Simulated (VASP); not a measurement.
# Ta4Ge3 (P6/mmm) in VASP: notebook

The runs below take Ta4Ge3 through single point, with PBE.

Everything below comes from runs of VASP 6.6.1. Logs are shortened: lines on timing, memory, paths and dates and some standing lists are left out, and cuts for length are marked.

## (1) The cell of the first run

It takes space group P6/mmm (No. 191, hexagonal). Conventional cell: a = 4.613 Å, b = 4.613 Å, c = 8.070 Å, α = 90.00°, β = 90.00°, γ = 120.00°. Ta (site symmetry 3m) has 4 Ta at 2.66 to 2.82 Å and 6 Ge at 2.97 to 3.01 Å within 3.5 Å. Within 3.6 Å of Ge (site symmetry 6/mmm) lie 2 Ge at 2.72 Å and 12 Ta at 3.01 Å. Ge (site symmetry 6mm) has 2 Ge at 2.63 to 2.72 Å and 6 Ta at 2.97 Å within 3.5 Å.

The cell was generated, and may not be a known phase.

## (2) Single point, PBE

INCAR reads:

```
SYSTEM = Ta4Ge3
PREC = Accurate ; ENCUT = 500
EDIFF = 1E-6 ; ISMEAR = 0
SIGMA = 0.2 ; LREAL = .False.
LASPH = .True. ; NELM = 120
ALGO = Normal ; ISIF = 2
LWAVE = .False. ; LCHARG = .True.
GGA = PE ; LELF = .True.
LVHAR = .True. ; NBANDS = 52
GGA_COMPAT = .False.
```

KPOINTS reads:

```
Automatic mesh
0
Gamma
  4 4 2
  0 0 0
```

POSCAR reads:

```
Ta4Ge3
1.0
    4.6128981583      0.0000000000      0.0000000000
   -2.3064490791      3.9948869902      0.0000000000
    0.0000000000      0.0000000000      8.0702271073
Ta Ge
4 3
Direct
    0.3333333333      0.6666666667      0.1744403547
    0.3333333333      0.6666666667      0.8255596453
    0.6666666667      0.3333333333      0.8255596453
    0.6666666667      0.3333333333      0.1744403547
    0.0000000000      0.0000000000      0.0000000000
    0.0000000000      0.0000000000      0.6627458113
    0.0000000000      0.0000000000      0.3372541887
```

Potentials or basis: VASP PAW PBE potentials, release 64 (Ta_pv, Ge_d).

The run is started by

```console
$ cat potpaw_PBE.64/Ta_pv/POTCAR potpaw_PBE.64/Ge_d/POTCAR > POTCAR
$ mpirun -np 1 vasp_std > vasp.out
```

OUTCAR:

```text
SYSTEM = Ta4Ge3
   PREC = Accurate
   ENCUT = 500
   EDIFF = 1E-6
   ISMEAR = 0
   LREAL = .False.
   LASPH = .True.
   NELM = 120
   ISIF = 2
   GGA = PE

 ion  position               nearest neighbor table
   1  0.333  0.667  0.174-   4 2.66   4 2.66   4 2.66   2 2.82   7 2.97   7 2.97   7 2.97   5 3.01
                             5 3.01   5 3.01
   2  0.333  0.667  0.826-   3 2.66   3 2.66   3 2.66   1 2.82   6 2.97   6 2.97   6 2.97   5 3.01
                             5 3.01   5 3.01
   3  0.667  0.333  0.826-   2 2.66   2 2.66   2 2.66   4 2.82   6 2.97   6 2.97   6 2.97   5 3.01
                             5 3.01   5 3.01
   4  0.667  0.333  0.174-   1 2.66   1 2.66   1 2.66   3 2.82   7 2.97   7 2.97   7 2.97   5 3.01
                             5 3.01   5 3.01
   5  0.000  0.000  0.000-   6 2.72   7 2.72   3 3.01   4 3.01   1 3.01   2 3.01   3 3.01   4 3.01
                             1 3.01   2 3.01   3 3.01   4 3.01   1 3.01   2 3.01
   6  0.000  0.000  0.663-   7 2.63   5 2.72   2 2.97   3 2.97   3 2.97   2 2.97   3 2.97   2 2.97

   7  0.000  0.000  0.337-   6 2.63   5 2.72   1 2.97   4 2.97   4 2.97   1 2.97   4 2.97   1 2.97

  LATTYP: Found a hexagonal cell.
 ALAT       =     4.6128981583
 C/A-ratio  =     1.7494917144

  Lattice vectors:

 A1 = (   4.6128981583,   0.0000000000,   0.0000000000)
 A2 = (  -2.3064490791,   3.9948869902,   0.0000000000)
 A3 = (   0.0000000000,   0.0000000000,   8.0702271073)

Analysis of symmetry for initial positions (statically):
=====================================================================
 Subroutine PRICEL returns:
 Original cell was already a primitive cell.

 Routine SETGRP: Setting up the symmetry group for a
 hexagonal supercell.

 Subroutine GETGRP returns: Found 24 space group operations
 (whereof 24 operations were pure point group operations)
 out of a pool of 24 trial point group operations.

The static configuration has the point symmetry D_6h.

Analysis of symmetry for dynamics (positions and initial velocities):
=====================================================================
 Subroutine PRICEL returns:
 Original cell was already a primitive cell.

 Routine SETGRP: Setting up the symmetry group for a
 hexagonal supercell.

 Subroutine GETGRP returns: Found 24 space group operations
 (whereof 24 operations were pure point group operations)
 out of a pool of 24 trial point group operations.

The dynamic configuration has the point symmetry D_6h.

 Subroutine INISYM returns: Found 24 space group operations
 (whereof 24 operations are pure point group operations),
 and found     1 'primitive' translations

----------------------------------------------------------------------------------------

                                     Primitive cell

  volume of cell :     148.7182

  direct lattice vectors                    reciprocal lattice vectors
     4.612898158  0.000000000  0.000000000     0.216783455  0.125159986  0.000000000
    -2.306449079  3.994886990  0.000000000     0.000000000  0.250319972  0.000000000
     0.000000000  0.000000000  8.070227107     0.000000000  0.000000000  0.123912250

  length of vectors
     4.612898158  4.612898158  8.070227107     0.250319972  0.250319972  0.123912250

  position of ions in fractional coordinates (direct lattice)
     0.333333333  0.666666667  0.174440355
     0.333333333  0.666666667  0.825559645
     0.666666667  0.333333333  0.825559645
     0.666666667  0.333333333  0.174440355
     0.000000000  0.000000000  0.000000000
     0.000000000  0.000000000  0.662745811
     0.000000000  0.000000000  0.337254189

  ion indices of the primitive-cell ions
   primitive index   ion index
                 1           1
                 2           2
                 3           3
                 4           4
                 5           5
                 6           6
                 7           7

----------------------------------------------------------------------------------------

 KPOINTS: Automatic mesh

Automatic generation of k-mesh.
 Grid dimensions read from file:
 generate k-points for:    4    4    2

 Generating k-lattice:

  Cartesian coordinates                     Fractional coordinates (reciprocal lattice)
     0.054195864  0.031289997  0.000000000     0.250000000  0.000000000  0.000000000
     0.000000000  0.062579993  0.000000000     0.000000000  0.250000000  0.000000000
     0.000000000  0.000000000  0.061956125     0.000000000  0.000000000  0.500000000

  Length of vectors
     0.062579993  0.062579993  0.061956125

  Shift w.r.t. Gamma in fractional coordinates (k-lattice)
     0.000000000  0.000000000  0.000000000

 Subroutine IBZKPT returns following result:
 ===========================================

 Found      8 irreducible k-points:

 Following reciprocal coordinates:
            Coordinates               Weight
  0.000000  0.000000  0.000000      1.000000
  0.250000  0.000000  0.000000      6.000000
  0.500000  0.000000  0.000000      3.000000
  0.250000  0.250000  0.000000      6.000000
  0.000000  0.000000  0.500000      1.000000
  0.250000  0.000000  0.500000      6.000000
  0.500000  0.000000  0.500000      3.000000
  0.250000  0.250000  0.500000      6.000000
   k-points           NKPTS =      8   k-points in BZ     NKDIM =      8   number of bands    NBANDS=     52
   number of dos      NEDOS =    301   number of ions     NIONS =      7
   total plane-waves  NPLWV =  77760
   dimension x,y,z NGX =    36 NGY =   36 NGZ =   60
   dimension x,y,z NGXF=    72 NGYF=   72 NGZF=  120
   ions per type =               4   3
   NGX,Y,Z   is equivalent  to a cutoff of  12.97, 12.97, 12.36 a.u.
   NGXF,Y,Z  is equivalent  to a cutoff of  25.95, 25.95, 24.72 a.u.
 SYSTEM =  Ta4Ge3
   PREC   = accura    normal or accurate (medium, high low for compatibility)
   ISTART =      0    job   : 0-new  1-cont  2-samecut
   ICHARG =      2    charge: 1-file 2-atom 10-const
   ISPIN  =      1    spin polarized calculation?
   LNONCOLLINEAR =      F non collinear calculations
   LSORBIT =      F    spin-orbit coupling
   LASPH  =      T    aspherical Exc in radial PAW
   ENCUT  =  500.0 eV  36.75 Ry    6.06 a.u.   8.41  8.41 14.71*2*pi/ulx,y,z
   NELM   =    120;   NELMIN=  2; NELMDL= -5     # of ELM steps
   EDIFF  = 0.1E-05   stopping-criterion for ELM
   LREAL  =      F    real-space projection
   EDIFFG = 0.1E-04   stopping-criterion for IOM
   NSW    =      0    number of steps for IOM
   IBRION =     -1    ionic relax: 0-MD 1-quasi-New 2-CG
   NFREE  =      0    steps in history (QN), initial steepest desc. (CG)
   ISIF   =      2    stress and relaxation
   ISYM   =      2    0-nonsym 1-usesym 2-fastsym
   POTIM  = 0.5000    time-step for ionic-motion
   TEBEG  =    0.0;   TEEND  =   0.0 temperature during run
   PSTRESS=    0.0 pullay stress
   NELECT =      86.0000    total number of electrons
   NUPDOWN=      -1.0000    fix difference up-down
   EMIN   =  10.00;   EMAX   =-10.00  energy-range for DOS
   EFERMI =   0.00;   METHOD = LEGACY
   ISMEAR =     0;   SIGMA  =   0.20  broadening in eV -4-tet -1-fermi 0-gaus
   EFERMI_NEDOS =   21; number of points for ismear=-14 and -15
   IALGO  =     38    algorithm
   IMIX   =      4    mixing-type and parameters
     AMIX     =   0.40;   BMIX     =  1.00
     AMIX_MAG =   1.60;   BMIX_MAG =  1.00
  volume/ion in A,a.u.               =      21.25       143.37
  Fermi-wavevector in a.u.,A,eV,Ry     =   1.363912  2.577420 25.310310  1.860255
  Thomas-Fermi vector in A             =   2.490273
   LORBIT       =      0    0 simple, 1 ext, 2 COOP (PROOUT), +10 PAW based schemes
   GGA     = PE    functional components
   LHFCALC =     F    Hartree Fock is set to
   AEXX    =    0.0000 exact exchange contribution
   IVDW    =     0    specifies the selected vdW correction
   LEPSILON=     F    determine dielectric tensor
   LRPA    =     F    only Hartree local field effects (RPA)
 non-spin polarized calculation
 Gauss-broadening in eV      SIGMA  =   0.20
  energy-cutoff  :      500.00
  volume of cell :      148.72
 maximum number of plane-waves:      3839
 NGX is ok and might be reduce to    36

 number of electron      85.9999987 magnetization

 Free energy of the ion-electron system (eV)
  ---------------------------------------------------
  ext. energy  EPLUGINS =         0.00000000
  ---------------------------------------------------
  free energy    TOTEN  =       -56.77359026 eV

  energy without entropy =      -56.62766193  energy(sigma->0) =      -56.70062610

 E-fermi :   4.8346     XC(G=0): -10.9754

 val. band max:        4.7992430121   @ k =   0.0000   0.0000   0.0000
 cond. band min:       4.8413323151   @ k =   0.2500   0.2500   0.5000
 fundamental gap:      0.0420893030
 Fermi energy:         4.8346219291

 k-point     1 :       0.0000    0.0000    0.0000
  band No.  band energies     occupation
      1     -29.8255      2.00000
      2     -29.8255      2.00000
      3     -29.7639      2.00000
      4     -29.7639      2.00000
      5     -29.6943      2.00000
      6     -29.4048      2.00000
[... 44 lines left out ...]
     51       7.5444      0.00000
     52       7.5444      0.00000

 k-point     2 :       0.2500    0.0000    0.0000
  band No.  band energies     occupation
      1     -29.8703      2.00000
      2     -29.8077      2.00000
      3     -29.7316      2.00000
      4     -29.6707      2.00000
      5     -29.6576      2.00000
      6     -29.4419      2.00000
[... 44 lines left out ...]
     51       8.1485      0.00000
     52       8.5109      0.00000
[... 273 lines left out ...]
     51       8.2395      0.00000
     52       8.4017      0.00000

 k-point     8 :       0.2500    0.2500    0.5000
  band No.  band energies     occupation
      1     -29.9378      2.00000
      2     -29.8721      2.00000
      3     -29.5983      2.00000
      4     -29.5380      2.00000
      5     -29.4984      2.00000
      6     -29.4771      2.00000
[... 44 lines left out ...]
     51       7.7226      0.00000
     52       7.8925      0.00000

------------------------ aborting loop because EDIFF is reached ----------------------------------------

  FORCE on cell =-STRESS in cart. coord.  units (eV):
  Direction    XX          YY          ZZ          XY          YZ          ZX
  --------------------------------------------------------------------------------------
  -------------------------------------------------------------------------------------
  Total        0.3302722      0.3302722      0.0296876      0.0000000     -0.0000000     -0.0000000
  in kB        3.5581023      3.5581023      0.3198314      0.0000000     -0.0000000     -0.0000000
  external PRESSURE =       2.4786787 kB  Pullay stress =       0.0000000 kB

 VOLUME and BASIS-vectors are now :
 -----------------------------------------------------------------------------
  energy-cutoff  :      500.00
  volume of cell :      148.72
      direct lattice vectors                 reciprocal lattice vectors
     4.612898158  0.000000000  0.000000000     0.216783455  0.125159986  0.000000000
    -2.306449079  3.994886990  0.000000000     0.000000000  0.250319972  0.000000000
     0.000000000  0.000000000  8.070227107     0.000000000  0.000000000  0.123912250

 POSITION                                       TOTAL-FORCE (eV/Angst)
 -----------------------------------------------------------------------------------
     -0.00000      2.66326      1.40777        -0.000000      0.000000     -0.007992
     -0.00000      2.66326      6.66245        -0.000000      0.000000      0.007992
      2.30645      1.33163      6.66245         0.000000      0.000000      0.007992
      2.30645      1.33163      1.40777         0.000000      0.000000     -0.007992
      0.00000      0.00000      0.00000         0.000000      0.000000      0.000000
      0.00000      0.00000      5.34851         0.000000      0.000000     -0.030445
      0.00000      0.00000      2.72172        -0.000000     -0.000000      0.030445
 -----------------------------------------------------------------------------------
    total drift:                                0.000000     -0.000000      0.000000

  FREE ENERGIE OF THE ION-ELECTRON SYSTEM (eV)
  ---------------------------------------------------
  free  energy   TOTEN  =       -56.7735902647 eV

  energy  without entropy=      -56.6276619258  energy(sigma->0) =      -56.70062610
```

It took 1.9 min on 1 thread of Intel Xeon (Emerald Rapids), shared host; peak memory 0.27 GiB.

Results:

| Quantity | Value |
| --- | --- |
| Free energy | -56.7736 eV |
| Pressure | 0.2 GPa |
| Largest force | 0.030 eV/Å |
| Band gap on the k mesh | zero (bands 43 and 44 overlap by 0.69 eV) |

Forces in eV/Å, atoms in the order of the input:
```
Ta   0.000  0.000 -0.008
Ta   0.000  0.000  0.008
Ta   0.000  0.000  0.008
Ta   0.000  0.000 -0.008
Ge   0.000  0.000  0.000
Ge   0.000  0.000 -0.030
Ge   0.000  0.000  0.030
```

Stress tensor (GPa, compression positive):
```
0.36 0.00 0.00
0.00 0.36 0.00
0.00 0.00 0.03
```

Caveat: the k points lie up to 0.39 Å⁻¹ apart, too coarse for converged energies and pressures of a metal; spin-orbit coupling is left out, which moves the levels of the heavy elements.

## (3) Single point, PBE

This run uses another cell than the first one, of 21.35 Å³/atom.

INCAR reads:

```
  PREC = Accurate
  ENCUT = 500
  EDIFF = 1E-6
  ISMEAR = 0
  SIGMA = 0.2
  LREAL = F
  LASPH = T
  NELM = 120
  ALGO = Normal
  ISIF = 2
  LWAVE = F
  LCHARG = T
  GGA = PE
  LELF = T
  LVHAR = T
  NBANDS = 52
  GGA_COMPAT = F
```

KPOINTS reads:

```
regular mesh
0
Gamma
  4 4 3
```

POSCAR reads:

```
Ta4Ge3
1.0
    5.7700199010     -0.0000000034      0.0000000000
   -2.8850099476      4.9969838162      0.0000000000
    0.0000000000      0.0000000000      5.1830528466
Ta Ge
4 3
Direct
    0.5000000000      0.0000000000      0.0000000000
    0.0000000000      0.5000000000      0.0000000000
    0.5000000000      0.5000000000      0.0000000000
    0.0000000000      0.0000000000      0.0000000000
    0.5000000000      0.0000000000      0.5000000000
    0.0000000000      0.5000000000      0.5000000000
    0.5000000000      0.5000000000      0.5000000000
```

Potentials or basis: VASP PAW PBE potentials, release 64 (Ta_pv, Ge_d).

The run is started by

```console
$ cat potpaw_PBE.64/Ta_pv/POTCAR potpaw_PBE.64/Ge_d/POTCAR > POTCAR
$ mpirun -np 1 vasp_std > vasp.out
```

Wall time 72 s (1 thread of Intel Xeon 8481C, shared host); peak memory 0.27 GiB.

Results (log left out):

| Item | Value |
| --- | --- |
| Free energy | -55.7737 eV |
| Pressure | 0.1 GPa |
| Band gap on the k mesh | zero (bands 43 and 44 overlap by 1.14 eV) |

Levels at points of the mesh, in eV from the Fermi level:
| k point | band 38 | band 39 | band 40 | band 41 | band 42 | band 43 | band 44 | band 45 | band 46 | band 47 |
| --- | --- | --- | --- | --- | --- | --- | --- | --- | --- | --- |
| (0.00, 0.00, 0.00) | -2.44 | -2.27 | -2.11 | -2.11 | -0.31 | 0.89 | 0.89 | 0.98 | 0.98 | 2.19 |
| (0.50, 0.00, 0.00) | -1.43 | -1.43 | -0.99 | -0.84 | -0.28 | -0.02 | 0.36 | 0.85 | 0.94 | 1.24 |

Caveat: the k points lie up to 0.40 Å⁻¹ apart, too coarse for converged energies and pressures of a metal; spin-orbit coupling is left out, which moves the levels of the heavy elements.

## (4) Single point, PBE

This run uses another cell than the first one, of 16.85 Å³/atom.

INCAR reads:

```
SYSTEM = Ta4Ge3
PREC = Accurate
ENCUT = 500
EDIFF = 1E-6
ISMEAR = 0
SIGMA = 0.2
LREAL = .FALSE.
LASPH = .TRUE.
NELM = 120
ALGO = Normal
ISIF = 2
LWAVE = .FALSE.
LCHARG = .TRUE.
GGA = PE
LELF = .TRUE.
LVHAR = .TRUE.
NBANDS = 52
GGA_COMPAT = .FALSE.
```

KPOINTS reads:

```
Automatic mesh
0
G
  4 4 3
  0 0 0
```

POSCAR reads:

```
Ta4Ge3
1.0
    5.1739799826      0.0000000000      0.0000000000
   -2.5869899913      4.4807981036      0.0000000000
    0.0000000000      0.0000000000      5.0872023227
Ta Ge
4 3
Direct
    0.0000000000      0.0000000000      0.7448191030
    0.0000000000      0.0000000000      0.2551808970
    0.3333333333      0.6666666667      0.5000000000
    0.6666666667      0.3333333333      0.5000000000
    0.5000000000      0.0000000000      0.0000000000
    0.5000000000      0.5000000000      0.0000000000
    0.0000000000      0.5000000000      0.0000000000
```

The run is started by

```console
$ cat potpaw_PBE.64/Ta_pv/POTCAR potpaw_PBE.64/Ge_d/POTCAR > POTCAR
$ mpirun -np 1 vasp_std > vasp.out
```

Run time: 55 s. Hardware: 1 thread of Intel Xeon 8481C, shared host; peak memory 0.25 GiB.

Results (log left out):

```yaml
Free_energy: -59.6272 eV
Pressure: 0.0 GPa
Largest_force: 0.062 eV/Å
Band_gap_on_the_k_mesh: zero (bands 43 and 44 overlap by 0.75 eV)
```

Forces on the atoms (eV/Å):
```
Ta   0.000  0.000 -0.062
Ta   0.000  0.000  0.062
Ta   0.000  0.000  0.000
Ta   0.000  0.000  0.000
Ge   0.000  0.000  0.000
Ge   0.000  0.000  0.000
Ge   0.000  0.000  0.000
```

Stress tensor (GPa, compression positive):
```
 0.12  0.00  0.00
 0.00  0.12  0.00
 0.00  0.00 -0.28
```

Levels at points of the mesh, in eV from the Fermi level:
| k point | band 39 | band 40 | band 41 | band 42 | band 43 | band 44 | band 45 | band 46 | band 47 | band 48 |
| --- | --- | --- | --- | --- | --- | --- | --- | --- | --- | --- |
| (0.00, 0.00, 0.00) | -2.73 | -2.73 | 0.23 | 0.23 | 0.59 | 0.59 | 1.30 | 1.30 | 1.48 | 2.91 |
| (0.50, 0.00, 0.00) | -2.66 | -1.73 | -1.33 | -0.91 | -0.37 | -0.16 | 1.32 | 1.65 | 1.83 | 2.17 |

Caveat: the k points lie up to 0.41 Å⁻¹ apart, too coarse for converged energies and pressures of a metal; spin-orbit coupling is left out, which moves the levels of the heavy elements.

## (5) The runs side by side

```csv
cell,k mesh,gap on the mesh (eV),pressure (GPa),largest force (eV/Å)
"a = 4.613, b = 4.613, c = 8.070 Å, angles 90.0, 90.0, 120.0°, 7 atoms, atomic positions A",4 × 4 × 2,none,0.2,0.03
"a = 5.770, b = 5.770, c = 5.183 Å, angles 90.0, 90.0, 120.0°, 7 atoms, atomic positions B",4 × 4 × 3,none,0.1,-
"a = 5.174, b = 5.174, c = 5.087 Å, angles 90.0, 90.0, 120.0°, 7 atoms, atomic positions C",4 × 4 × 3,none,0.0,0.06
```

Alike in all rows: task single point; level PBE; potentials or basis VASP PAW PBE potentials, release 64 (Ta_pv, Ge_d); no spin polarisation; cutoff (eV) 500; smearing gaussian 0.2 eV.

Caveats: all runs use coarse meshes; spin-orbit coupling is left out, which moves the levels of the heavy elements.

Total energies depend on the potentials used, so only differences within one code and one set of settings carry meaning.

The gap in the log of VASP goes by the Fermi energy; the results here count the filled bands.